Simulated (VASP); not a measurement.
# K in VASP: further runs, part 2 of 2

VASP 6.6.1. Earlier steps stand in the parts before.

### Step 4. Single point, LDA (strained)

INCAR

```
SYSTEM = K
PREC = Accurate
ENCUT = 500
EDIFF = 1E-6
ISMEAR = 0
SIGMA = 0.1
LREAL = .False.
LASPH = .True.
NELM = 120
ALGO = Normal
ISIF = 2
LWAVE = .False.
LCHARG = .False.
GGA = CA
NBANDS = 10
GGA_COMPAT = .False.
```

KPOINTS

```
Automatic mesh
0
Gamma
  10 10 10
  0 0 0
```

POSCAR

```
K
1.0
    4.3525955882      0.0000000000      0.0000000000
    0.0000000000      4.3525955882      0.0000000000
    0.0000000000      0.0000000000      4.3525955882
K
1
Direct
    0.0000000000      0.0000000000      0.0000000000
```

Potentials or basis: VASP PAW LDA potentials, release 64 (K_sv).

Launch:

```bash
cat potpaw_LDA.64/K_sv/POTCAR > POTCAR
mpirun -np 1 vasp_std > vasp.out
```

OUTCAR:

```text
SYSTEM = K
   PREC = Accurate
   ENCUT = 500
   EDIFF = 1E-6
   ISMEAR = 0
   LREAL = .False.
   LASPH = .True.
   NELM = 120
   ISIF = 2
   GGA = CA

 ion  position               nearest neighbor table
   1  0.000  0.000  0.000-

  LATTYP: Found a simple cubic cell.
 ALAT       =     4.3525955882

  Lattice vectors:

 A1 = (   4.3525955882,   0.0000000000,   0.0000000000)
 A2 = (   0.0000000000,   4.3525955882,   0.0000000000)
 A3 = (   0.0000000000,   0.0000000000,   4.3525955882)

Analysis of symmetry for initial positions (statically):
=====================================================================
 Subroutine PRICEL returns:
 Original cell was already a primitive cell.

 Routine SETGRP: Setting up the symmetry group for a
 simple cubic supercell.

 Subroutine GETGRP returns: Found 48 space group operations
 (whereof 48 operations were pure point group operations)
 out of a pool of 48 trial point group operations.

The static configuration has the point symmetry O_h .

[... 163 lines left out ...]
 fundamental gap:      0.0704512772
 Fermi energy:        -0.4878861995

 k-point     1 :       0.0000    0.0000    0.0000
  band No.  band energies     occupation
      1     -32.5317      2.00000
      2     -16.2058      2.00000
      3     -16.2058      2.00000
      4     -16.2058      2.00000
      5      -2.5271      2.00000
      6       2.2708      0.00000
      7       2.2708      0.00000
      8       5.4190      0.00000
      9       5.4217      0.00000
     10       5.4281      0.00000
[... 287 lines left out ...]
 k-point    24 :       0.3000    0.1000    0.1000
  band No.  band energies     occupation
      1     -32.5285      2.00000
      2     -16.2563      2.00000
      3     -16.2086      2.00000
      4     -16.2080      2.00000
      5      -1.5659      2.00000
      6       1.2813      0.00000
      7       2.5447      0.00000
      8       3.8926      0.00000
      9       4.0548      0.00000
     10       5.0776      0.00000

 [... further k-points ...]

------------------------ aborting loop because EDIFF is reached ----------------------------------------

  FORCE on cell =-STRESS in cart. coord.  units (eV):
  Direction    XX          YY          ZZ          XY          YZ          ZX
  --------------------------------------------------------------------------------------
  -------------------------------------------------------------------------------------
  Total       -0.2368493     -0.2368493     -0.2368493      0.0000000      0.0000000     -0.0000000
  in kB       -4.6019065     -4.6019065     -4.6019065      0.0000000      0.0000000     -0.0000000
  external PRESSURE =      -4.6019065 kB  Pullay stress =       0.0000000 kB

 VOLUME and BASIS-vectors are now :
 -----------------------------------------------------------------------------
  energy-cutoff  :      500.00
  volume of cell :       82.46
      direct lattice vectors                 reciprocal lattice vectors
     4.352595588  0.000000000  0.000000000     0.229747970  0.000000000  0.000000000
     0.000000000  4.352595588  0.000000000     0.000000000  0.229747970  0.000000000
     0.000000000  0.000000000  4.352595588     0.000000000  0.000000000  0.229747970

 POSITION                                       TOTAL-FORCE (eV/Angst)
 -----------------------------------------------------------------------------------
      0.00000      0.00000      0.00000         0.000000      0.000000      0.000000
 -----------------------------------------------------------------------------------
    total drift:                                0.000000      0.000000      0.000000

  FREE ENERGIE OF THE ION-ELECTRON SYSTEM (eV)
  ---------------------------------------------------
  free  energy   TOTEN  =        -1.0365744890 eV

  energy  without entropy=       -1.0324150141  energy(sigma->0) =       -1.03449475
```

stdout:

```text
POSCAR found type information on POSCAR K
 POSCAR found :  1 types and       1 ions
 scaLAPACK will be used
 LDA part: xc-table for (Slater(with rela. corr.)+CA(PZ))
 , standard interpolation
 POSCAR, INCAR and KPOINTS ok, starting setup
 FFT: planning ... GRIDC
 FFT: planning ... GRID_SOFT
 FFT: planning ... GRID
 WAVECAR not read
 entering main loop
```

It took 14 s on 1 thread of Intel Xeon 8481C, shared host; peak memory 0.17 GiB.

Results:

```yaml
Free_energy: -1.0366 eV
Pressure: -0.5 GPa
Band_gap_on_the_k_mesh: zero (an odd number of electrons rules out a gap without spin polarisation)
```

Levels at points of the mesh, in eV from the Fermi level:
| k point | band 2 | band 3 | band 4 | band 5 | band 6 | band 7 |
| --- | --- | --- | --- | --- | --- | --- |
| (0.00, 0.00, 0.00) | -15.72 | -15.72 | -15.72 | -2.04 | 2.76 | 2.76 |
| (0.50, 0.00, 0.00) | -15.80 | -15.71 | -15.71 | -0.15 | 0.23 | 3.32 |
| (0.50, 0.50, 0.00) | -15.79 | -15.79 | -15.70 | 1.19 | 1.85 | 2.08 |
| (0.50, 0.50, 0.50) | -15.78 | -15.78 | -15.78 | 2.26 | 2.26 | 2.26 |

Caveat: the cell differs from its parent crystal (strained).

### Step 5. Single point, r2SCAN (strained)

POSCAR

```
K
1.0
    4.2488433097      0.0000000000      0.0000000000
    0.0000000000      4.2488433097      0.0000000000
    0.0000000000      0.0000000000      4.2488433097
K
1
Direct
    0.0000000000      0.0000000000      0.0000000000
```

INCAR.step1

```
SYSTEM = K
PREC     = Accurate       ! precision mode
ENCUT    = 550            ! plane-wave cutoff, eV
ISMEAR   = 0              ! smearing method
SIGMA    = 0.1            ! smearing width, eV
LREAL    = .False.        ! projectors in reciprocal space
LASPH    = .True.         ! aspherical terms in the spheres
NELM     = 120            ! most SCF steps
NBANDS   = 10             ! bands
GGA      = PE             ! functional
ALGO     = Normal         ! electronic algorithm
EDIFF    = 1E-5           ! SCF threshold, eV
LWAVE    = .True.         ! write WAVECAR
LCHARG   = .False.        ! write CHGCAR
GGA_COMPAT= .False.
```

INCAR.step2

```
SYSTEM = K
PREC     = Accurate       ! precision mode
ENCUT    = 550            ! plane-wave cutoff, eV
EDIFF    = 1E-6           ! SCF threshold, eV
ISMEAR   = 0              ! smearing method
SIGMA    = 0.1            ! smearing width, eV
LREAL    = .False.        ! projectors in reciprocal space
LASPH    = .True.         ! aspherical terms in the spheres
NELM     = 120            ! most SCF steps
ALGO     = Normal         ! electronic algorithm
ISIF     = 2              ! what is computed and relaxed
LWAVE    = .False.        ! write WAVECAR
LCHARG   = .False.        ! write CHGCAR
METAGGA  = R2SCAN         ! meta-GGA
LMIXTAU  = .True.       
NBANDS   = 10             ! bands
ISTART   = 1            
GGA_COMPAT= .False.
```

KPOINTS

```
regular mesh
0
Gamma
  10 10 10
  0 0 0
```

Potentials or basis: VASP PAW PBE potentials, release 64 (K_sv).

Launch:

```bash
cat potpaw_PBE.64/K_sv/POTCAR > POTCAR
cp INCAR.step1 INCAR
mpirun -np 1 vasp_std > vasp.out
cp INCAR.step2 INCAR
mpirun -np 1 vasp_std > vasp.out
```

It took 67 s on 1 thread of Intel Xeon 8481C, shared host; peak memory 0.2 GiB.

It converged, with:

| Quantity | Value |
| --- | --- |
| Free energy | -5.9048 eV |
| Pressure | 0.1 GPa |
| Band gap on the k mesh | zero (an odd number of electrons rules out a gap without spin polarisation) |

Levels at points of the mesh, in eV from the Fermi level:
```csv
k point,band 1,band 2,band 3,band 4,band 5,band 6,band 7,band 8,band 9
"(0.00, 0.00, 0.00)",-33.95,-16.61,-16.61,-16.61,-2.28,3.17,3.17,6.69,6.69
"(0.50, 0.00, 0.00)",-33.95,-16.71,-16.60,-16.60,0.02,0.08,3.86,5.08,5.08
"(0.50, 0.50, 0.00)",-33.94,-16.69,-16.69,-16.60,1.07,2.32,2.32,2.52,5.56
"(0.50, 0.50, 0.50)",-33.94,-16.68,-16.68,-16.68,2.40,2.40,2.40,4.50,4.87
```

Caveat: the cell differs from its parent crystal (strained); the PAW data sets were made with another functional, which shifts forces and pressure a little.

### Step 6. Single point, PBEsol (strained)

INCAR

```
SYSTEM = K
ALGO     = Normal         ! electronic algorithm
EDIFF    = 1E-6           ! SCF threshold, eV
ENCUT    = 500            ! plane-wave cutoff, eV
GGA      = PS             ! functional
GGA_COMPAT= .False.      
ISIF     = 2              ! what is computed and relaxed
ISMEAR   = 0              ! smearing method
LASPH    = .True.         ! aspherical terms in the spheres
LCHARG   = .False.        ! write CHGCAR
LREAL    = .False.        ! projectors in reciprocal space
LWAVE    = .False.        ! write WAVECAR
NBANDS   = 10             ! bands
NELM     = 120            ! most SCF steps
PREC     = Accurate       ! precision mode
SIGMA    = 0.1            ! smearing width, eV
```

KPOINTS

```
k-points
0
Gamma
  10 10 10
  0 0 0
```

POSCAR

```
K
1.0
    4.3698804506      0.0000000000      0.0000000000
    0.0000000000      4.3698804506      0.0000000000
    0.0000000000      0.0000000000      4.3698804506
K
1
Direct
    0.0000000000      0.0000000000      0.0000000000
```

Potentials or basis: VASP PAW PBE potentials, release 64 (K_sv).

Launch:

```bash
cat potpaw_PBE.64/K_sv/POTCAR > POTCAR
mpirun -np 1 vasp_std > vasp.out
```

Run time: 12 s. Hardware: 1 thread of Intel Xeon 8481C, shared host; peak memory 0.19 GiB.

Results (log left out):

| Item | Value |
| --- | --- |
| Free energy | -1.0222 eV |
| Pressure | -0.2 GPa |
| Band gap on the k mesh | zero (an odd number of electrons rules out a gap without spin polarisation) |

Levels at points of the mesh, in eV from the Fermi level:
```
           k point  band 1  band 2  band 3  band 4  band 5  band 6  band 7  band 8
(0.00, 0.00, 0.00)  -32.26  -15.76  -15.76  -15.76   -2.03    2.84    2.84    6.04
(0.50, 0.00, 0.00)  -32.26  -15.84  -15.76  -15.76   -0.10    0.15    3.43    4.56
(0.50, 0.50, 0.00)  -32.25  -15.83  -15.83  -15.75    1.15    1.96    2.04    2.04
(0.50, 0.50, 0.50)  -32.25  -15.82  -15.82  -15.82    2.26    2.26    2.26    4.07
```

Caveat: the cell differs from its parent crystal (strained); the PAW data sets were made with another functional, which shifts forces and pressure a little.

### Step 7. Overview

```tsv
level	potentials or basis	cell	k mesh	cutoff (eV)	gap on the mesh (eV)	pressure (GPa)
PBEsol	VASP PAW PBE potentials, release 64 (K_sv)	a = 4.562, b = 4.491, c = 4.504 Å, angles 90.6, 90.7, 90.2°, 1 atom	8 × 8 × 8	500	none	-0.4
PBEsol	VASP PAW PBE potentials, release 64 (K_sv)	a = 4.257 Å, 1 atom	10 × 10 × 10	500	none	-0.1
LDA	VASP PAW LDA potentials, release 64 (K_sv)	a = 4.353 Å, 1 atom	10 × 10 × 10	500	none	-0.5
r2SCAN	VASP PAW PBE potentials, release 64 (K_sv)	a = 4.249 Å, 1 atom	10 × 10 × 10	550	none	0.1
PBEsol	VASP PAW PBE potentials, release 64 (K_sv)	a = 4.370 Å, 1 atom	10 × 10 × 10	500	none	-0.2
```

Alike in all rows: task single point; no spin polarisation; smearing gaussian 0.1 eV.

Caveats: the PAW data sets were made with another functional, which shifts forces and pressure a little (at least some runs).

Absolute energies hang on the potentials; compare differences alone.

The gap in the log of VASP goes by the Fermi energy; the results here count the filled bands.